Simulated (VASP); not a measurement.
# Sn3Ge2 (Fmmm) in VASP: relaxation of cell and atoms with PBE

Aim: the relaxation of cell and atoms of Sn3Ge2 with PBE.

Everything below comes from runs of VASP 6.6.1. Logs are shortened: lines on timing, memory, paths and dates and some standing lists are left out, and cuts for length are marked.

## (1) The cell of the first run

Symmetry: Fmmm, No. 69, orthorhombic system. Conventional cell: a = 4.486 Å, b = 4.680 Å, c = 23.398 Å, α = 90.00°, β = 90.00°, γ = 90.00°. Within 4.3 Å of Sn (site symmetry mm2) lie 8 Sn at 3.24 to 3.31 Å and 4 Ge at 3.24 to 3.31 Å. Sn (site symmetry mmm) has 8 Ge at 3.24 to 3.31 Å and 4 Sn at 3.24 Å within 4.3 Å. Ge (site symmetry mm2) has 8 Sn at 3.24 to 3.31 Å and 4 Ge at 3.24 Å within 4.3 Å.

## (2) Relaxation of cell and atoms, PBE

Input file INCAR:

```
PREC     = Accurate       # precision mode
ENCUT    = 620            # plane-wave cutoff, eV
EDIFF    = 1E-7           # SCF threshold, eV
ISMEAR   = 0              # smearing method
SIGMA    = 0.1            # smearing width, eV
LREAL    = F              # projectors in reciprocal space
LASPH    = T              # aspherical terms in the spheres
NELM     = 120            # most SCF steps
ALGO     = Normal         # electronic algorithm
ISIF     = 3              # what is computed and relaxed
LWAVE    = F              # write WAVECAR
LCHARG   = F              # write CHGCAR
GGA      = PE             # functional
IBRION   = 2              # ionic algorithm
NSW      = 90             # ionic steps
EDIFFG   = -0.04          # ionic threshold
GGA_COMPAT= F            
NELMIN   = 4            
KPAR     = 8
```

Input file KPOINTS:

```
regular mesh
0
Gamma
  6 6 6
```

Input file POSCAR:

```
Sn3Ge2
1.0
    0.0000000000      2.3397672100     11.6988360400
    2.2428196200      0.0000000000     11.6988360400
    2.2428196200      2.3397672100      0.0000000000
Sn Ge
3 2
Direct
    0.2000000000      0.2000000000      0.8000000000
    0.8000000000      0.8000000000      0.2000000000
    0.0000000000      0.0000000000      0.0000000000
    0.6000000000      0.6000000000      0.4000000000
    0.4000000000      0.4000000000      0.6000000000
```

Potentials or basis: VASP PAW PBE potentials, release 64 (Sn_d, Ge_d).

Run with:

```bash
cat potpaw_PBE.64/Sn_d/POTCAR potpaw_PBE.64/Ge_d/POTCAR > POTCAR
mpirun -np 8 vasp_std > vasp.out
```

OUTCAR:

```text
PREC = Accurate
   ENCUT = 620
   EDIFF = 1E-7
   ISMEAR = 0
   LREAL = F
   LASPH = T
   NELM = 120
   ISIF = 3
   GGA = PE
   IBRION = 2
   NSW = 90
   EDIFFG = -0.04
   NELMIN = 4

 ion  position               nearest neighbor table
   1  0.200  0.200  0.800-   2 3.24   2 3.24   4 3.24   4 3.24   2 3.31   2 3.31   4 3.31   4 3.31

   2  0.800  0.800  0.200-   1 3.24   1 3.24   5 3.24   5 3.24   1 3.31   1 3.31   5 3.31   5 3.31

   3  0.000  0.000  0.000-   4 3.24   4 3.24   5 3.24   5 3.24   5 3.31   4 3.31   4 3.31   5 3.31

   4  0.600  0.600  0.400-   1 3.24   1 3.24   3 3.24   3 3.24   3 3.31   1 3.31   1 3.31   3 3.31

   5  0.400  0.400  0.600-   3 3.24   3 3.24   2 3.24   2 3.24   2 3.31   3 3.31   3 3.31   2 3.31

  LATTYP: Found a face centered orthorhombic cell.
 ALAT       =     4.4856392400
 B/A-ratio  =     1.0432257633
 C/A-ratio  =     5.2161288120

  Lattice vectors:

 A1 = (   0.0000000000,   2.3397672100,  11.6988360400)
 A2 = (   2.2428196200,   0.0000000000,  11.6988360400)
 A3 = (   2.2428196200,   2.3397672100,   0.0000000000)

Analysis of symmetry for initial positions (statically):
=====================================================================
 Subroutine PRICEL returns:
 Original cell was already a primitive cell.

 Routine SETGRP: Setting up the symmetry group for a
 face centered orthorhombic supercell.

 Subroutine GETGRP returns: Found  8 space group operations
 (whereof  8 operations were pure point group operations)
 out of a pool of  8 trial point group operations.

The static configuration has the point symmetry D_2h.

Analysis of symmetry for dynamics (positions and initial velocities):
=====================================================================
 Subroutine PRICEL returns:
 Original cell was already a primitive cell.

 Routine SETGRP: Setting up the symmetry group for a
 face centered orthorhombic supercell.

 Subroutine GETGRP returns: Found  8 space group operations
 (whereof  8 operations were pure point group operations)
 out of a pool of  8 trial point group operations.

The dynamic configuration has the point symmetry D_2h.

 Subroutine INISYM returns: Found  8 space group operations
 (whereof  8 operations are pure point group operations),
 and found     1 'primitive' translations

----------------------------------------------------------------------------------------

                                     Primitive cell

  volume of cell :     122.7834

  direct lattice vectors                    reciprocal lattice vectors
     0.000000000  2.339767210 11.698836040    -0.222933666  0.213696473  0.042739295
     2.242819620  0.000000000 11.698836040     0.222933666 -0.213696473  0.042739295
     2.242819620  2.339767210  0.000000000     0.222933666  0.213696473 -0.042739295

  length of vectors
    11.930518651 11.911885012  3.241103276     0.311756715  0.311756715  0.311756715

  position of ions in fractional coordinates (direct lattice)
     0.200000000  0.200000000  0.800000000
     0.800000000  0.800000000  0.200000000
     0.000000000  0.000000000  0.000000000
     0.600000000  0.600000000  0.400000000
     0.400000000  0.400000000  0.600000000

  ion indices of the primitive-cell ions
   primitive index   ion index
                 1           1
                 2           2
                 3           3
                 4           4
                 5           5

----------------------------------------------------------------------------------------

 KPOINTS: regular mesh

Automatic generation of k-mesh.
 Grid dimensions read from file:
 generate k-points for:    6    6    6

 Generating k-lattice:

  Cartesian coordinates                     Fractional coordinates (reciprocal lattice)
    -0.037155611  0.035616079  0.007123216     0.166666667  0.000000000  0.000000000
     0.037155611 -0.035616079  0.007123216    -0.000000000  0.166666667 -0.000000000
     0.037155611  0.035616079 -0.007123216     0.000000000  0.000000000  0.166666667

  Length of vectors
     0.051959452  0.051959452  0.051959452

  Shift w.r.t. Gamma in fractional coordinates (k-lattice)
     0.000000000  0.000000000  0.000000000

 Subroutine IBZKPT returns following result:
 ===========================================

 Found     46 irreducible k-points:

 Following reciprocal coordinates:
            Coordinates               Weight
  0.000000  0.000000  0.000000      1.000000
  0.166667  0.000000  0.000000      8.000000
  0.333333  0.000000  0.000000      8.000000
  0.500000  0.000000  0.000000      4.000000
  0.166667  0.166667  0.000000      2.000000
  0.333333  0.166667  0.000000      8.000000
[... 16 lines left out ...]
 -0.166667  0.166667  0.166667      8.000000
  0.500000  0.333333  0.166667      4.000000
 [... further k-points ...]
   k-points           NKPTS =     46   k-points in BZ     NKDIM =     46   number of bands    NBANDS=     42
   number of dos      NEDOS =    301   number of ions     NIONS =      5
   total plane-waves  NPLWV = 268912
   dimension x,y,z NGX =    98 NGY =   98 NGZ =   28
   dimension x,y,z NGXF=   196 NGYF=  196 NGZF=   56
   ions per type =               3   2
   NGX,Y,Z   is equivalent  to a cutoff of  13.66, 13.68, 14.36 a.u.
   NGXF,Y,Z  is equivalent  to a cutoff of  27.31, 27.35, 28.72 a.u.
 SYSTEM =  unknown system
   PREC   = accura    normal or accurate (medium, high low for compatibility)
   ISTART =      0    job   : 0-new  1-cont  2-samecut
   ICHARG =      2    charge: 1-file 2-atom 10-const
   ISPIN  =      1    spin polarized calculation?
   LNONCOLLINEAR =      F non collinear calculations
   LSORBIT =      F    spin-orbit coupling
   LASPH  =      T    aspherical Exc in radial PAW
   ENCUT  =  620.0 eV  45.57 Ry    6.75 a.u.  24.22 24.18  6.58*2*pi/ulx,y,z
   NELM   =    120;   NELMIN=  4; NELMDL= -5     # of ELM steps
   EDIFF  = 0.1E-06   stopping-criterion for ELM
   LREAL  =      F    real-space projection
   EDIFFG = -.4E-01   stopping-criterion for IOM
   NSW    =     90    number of steps for IOM
   IBRION =      2    ionic relax: 0-MD 1-quasi-New 2-CG
   NFREE  =      1    steps in history (QN), initial steepest desc. (CG)
   ISIF   =      3    stress and relaxation
   ISYM   =      2    0-nonsym 1-usesym 2-fastsym
   POTIM  = 0.5000    time-step for ionic-motion
   TEBEG  =    0.0;   TEEND  =   0.0 temperature during run
   PSTRESS=    0.0 pullay stress
   NELECT =      70.0000    total number of electrons
   NUPDOWN=      -1.0000    fix difference up-down
   EMIN   =  10.00;   EMAX   =-10.00  energy-range for DOS
   EFERMI =   0.00;   METHOD = LEGACY
   ISMEAR =     0;   SIGMA  =   0.10  broadening in eV -4-tet -1-fermi 0-gaus
   EFERMI_NEDOS =   21; number of points for ismear=-14 and -15
   IALGO  =     38    algorithm
   IMIX   =      4    mixing-type and parameters
     AMIX     =   0.40;   BMIX     =  1.00
     AMIX_MAG =   1.60;   BMIX_MAG =  1.00
  volume/ion in A,a.u.               =      24.56       165.72
  Fermi-wavevector in a.u.,A,eV,Ry     =   1.357462  2.565231 25.071491  1.842703
  Thomas-Fermi vector in A             =   2.484378
   LORBIT       =      0    0 simple, 1 ext, 2 COOP (PROOUT), +10 PAW based schemes
   GGA     = PE    functional components
   LHFCALC =     F    Hartree Fock is set to
   AEXX    =    0.0000 exact exchange contribution
   IVDW    =     0    specifies the selected vdW correction
   LEPSILON=     F    determine dielectric tensor
   LRPA    =     F    only Hartree local field effects (RPA)
 conjugate gradient relaxation of ions
 non-spin polarized calculation
 Gauss-broadening in eV      SIGMA  =   0.10
  energy-cutoff  :      620.00
  volume of cell :      122.78
 maximum number of plane-waves:      4336
 NGX is ok and might be reduce to    98

--------------------------------------- Ionic step        1  -------------------------------------------

 number of electron      69.9999990 magnetization

 Free energy of the ion-electron system (eV)
  ---------------------------------------------------
  ext. energy  EPLUGINS =         0.00000000
  ---------------------------------------------------
  free energy    TOTEN  =       -19.30999039 eV

  energy without entropy =      -19.29583779  energy(sigma->0) =      -19.30291409

------------------------ aborting loop because EDIFF is reached ----------------------------------------

  FORCE on cell =-STRESS in cart. coord.  units (eV):
  Direction    XX          YY          ZZ          XY          YZ          ZX
  --------------------------------------------------------------------------------------
  -------------------------------------------------------------------------------------
  Total        0.6785669      1.1337453     -0.4533327      0.0000000      0.0000000      0.0000000
  in kB        8.8544912     14.7940276     -5.9154528      0.0000000      0.0000000      0.0000000
  external PRESSURE =       5.9110220 kB  Pullay stress =       0.0000000 kB
[... 98 lines left out ...]
  FREE ENERGIE OF THE ION-ELECTRON SYSTEM (eV)
  ---------------------------------------------------
  free  energy   TOTEN  =       -19.4356812889 eV

  energy  without entropy=      -19.4146208591  energy(sigma->0) =      -19.42515107

[... ionic steps 4 to 16 ...]

--------------------------------------- Ionic step       17  -------------------------------------------

 number of electron      69.9999997 magnetization

------------------------ aborting loop because EDIFF is reached ----------------------------------------

  FORCE on cell =-STRESS in cart. coord.  units (eV):
  Direction    XX          YY          ZZ          XY          YZ          ZX
  --------------------------------------------------------------------------------------
  -------------------------------------------------------------------------------------
  Total        0.1903400      0.2093291      0.1938362      0.0000000      0.0000000      0.0000000
  in kB        2.5162890      2.7673250      2.5625091      0.0000000      0.0000000      0.0000000
  external PRESSURE =       2.6153744 kB  Pullay stress =       0.0000000 kB
[... 63 lines left out ...]
  energy  without entropy=      -19.7013409180  energy(sigma->0) =      -19.70618481

--------------------------------------- Ionic step       19  -------------------------------------------

 number of electron      69.9999999 magnetization

 Free energy of the ion-electron system (eV)
  ---------------------------------------------------
  ext. energy  EPLUGINS =         0.00000000
  ---------------------------------------------------
  free energy    TOTEN  =       -19.71194814 eV

  energy without entropy =      -19.70222049  energy(sigma->0) =      -19.70708432

 E-fermi :   7.3038     XC(G=0): -10.5569

 val. band max:        7.2581325699   @ k =  -0.3333   0.5000   0.1667
 cond. band min:       7.3309040656   @ k =  -0.1667   0.3333   0.3333
 fundamental gap:      0.0727714957
 Fermi energy:         7.3038274910

 k-point     1 :       0.0000    0.0000    0.0000
  band No.  band energies     occupation
      1     -17.2826      2.00000
      2     -17.2822      2.00000
      3     -17.2682      2.00000
      4     -17.2674      2.00000
      5     -17.2595      2.00000
      6     -17.2594      2.00000
[... 1069 lines left out ...]
     41      12.1528      0.00000
     42      12.6952      0.00000

 [... further k-points ...]

------------------------ aborting loop because EDIFF is reached ----------------------------------------

  FORCE on cell =-STRESS in cart. coord.  units (eV):
  Direction    XX          YY          ZZ          XY          YZ          ZX
  --------------------------------------------------------------------------------------
  -------------------------------------------------------------------------------------
  Total       -0.0168776     -0.0926003     -0.1521278      0.0000000      0.0000000      0.0000000
  in kB       -0.2217396     -1.2165926     -1.9986709      0.0000000      0.0000000      0.0000000
  external PRESSURE =      -1.1456677 kB  Pullay stress =       0.0000000 kB
[... 20 lines left out ...]
  FREE ENERGIE OF THE ION-ELECTRON SYSTEM (eV)
  ---------------------------------------------------
  free  energy   TOTEN  =       -19.7119481436 eV

  energy  without entropy=      -19.7022204897  energy(sigma->0) =      -19.70708432

 reached required accuracy - stopping structural energy minimisation
```

Run time: 34 min. Hardware: 8 MPI ranks of Intel Xeon Platinum 8259CL at 2.50GHz (Skylake/Cascade Lake), shared host; peak memory 0.85 GiB.

What came out:

```
Free energy                           : -19.7119 eV
Relaxed volume                        : 24.39 Å³/atom
Relaxed cell                          : a = 10.369 Å, b = 10.319 Å, c = 3.490 Å, α = 81.09°, β = 79.48°, γ = 19.42°
Space group after relaxing (to 0.1 Å) : Fmmm (No. 69)
Energy gained by relaxing             : 80.4 meV/atom
Ionic steps                           : 19
Pressure after relaxing               : -0.1 GPa
Largest force after relaxing          : 0.031 eV/Å
Band gap on the k mesh                : zero (bands 35 and 36 overlap by 3.31 eV)
```

Forces on the atoms (eV/Å):
```
Sn   0.000  0.000  0.016
Sn   0.000  0.000 -0.016
Sn   0.000  0.000  0.000
Ge   0.000  0.000  0.031
Ge   0.000  0.000 -0.031
```

The path:
```csv
step,energy change (eV),largest force (eV/Å),pressure (GPa),volume (Å³)
1,0.0000,0.7641,0.59,122.78
2,-0.0628,0.5537,-0.24,124.39
3,-0.1257,0.1340,-2.11,129.21
4,-0.1772,0.1502,-1.51,127.42
5,-0.2677,0.2291,0.71,121.99
6,-0.2784,0.2276,1.41,120.41
7,-0.2616,0.4131,3.18,117.25
8,-0.2817,0.2447,1.78,119.67
9,-0.3139,0.3108,1.80,119.60
10,-0.3198,0.4403,1.96,119.47
11,-0.3556,0.3473,0.64,121.84
12,-0.3675,0.2545,-0.64,124.48
13,-0.3781,0.2251,-0.56,123.97
14,-0.3947,0.1385,-0.18,122.42
15,-0.3952,0.1189,-0.09,122.08
16,-0.3985,0.0996,0.04,121.74
17,-0.4010,0.0639,0.26,121.19
18,-0.4010,0.0579,0.29,121.11
19,-0.4020,0.0314,-0.11,121.95
```

Final structure:
```
Sn Ge
1.0
     0.00000    2.57025   10.04525
     2.36163    0.00000   10.04525
     2.36163    2.57025    0.00000
Sn Ge
3 2
Direct
  0.18888 0.18888 0.81112
  0.81112 0.81112 0.18888
  0.00000 0.00000 0.00000
  0.59737 0.59738 0.40263
  0.40262 0.40263 0.59738
```

Levels at points of the mesh, in eV from the Fermi level:
| k point | band 31 | band 32 | band 33 | band 34 | band 35 | band 36 | band 37 | band 38 | band 39 | band 40 |
| --- | --- | --- | --- | --- | --- | --- | --- | --- | --- | --- |
| (0.00, 0.00, 0.00) | 0.06 | 0.34 | 0.36 | 0.80 | 1.10 | 1.51 | 3.58 | 4.04 | 4.31 | 4.33 |
| (0.50, 0.00, 0.00) | -4.56 | -3.14 | -2.98 | -0.43 | -0.10 | 2.71 | 2.71 | 3.13 | 3.33 | 4.19 |
| (0.50, 0.50, 0.00) | -1.89 | 0.14 | 0.91 | 1.31 | 1.77 | 1.98 | 2.42 | 2.76 | 3.34 | 4.11 |
| (0.50, 0.00, 0.50) | -4.48 | -3.69 | -3.33 | -3.13 | -2.40 | -0.42 | -0.34 | -0.06 | 0.22 | 0.60 |
| (0.00, 0.50, 0.50) | -4.21 | -3.95 | -3.89 | -2.61 | -1.75 | -1.06 | -0.80 | -0.75 | -0.40 | 1.47 |

Caveat: spin-orbit coupling is left out, which moves the levels of the heavy elements.

The gap in the log of VASP goes by the Fermi energy; the results here count the filled bands.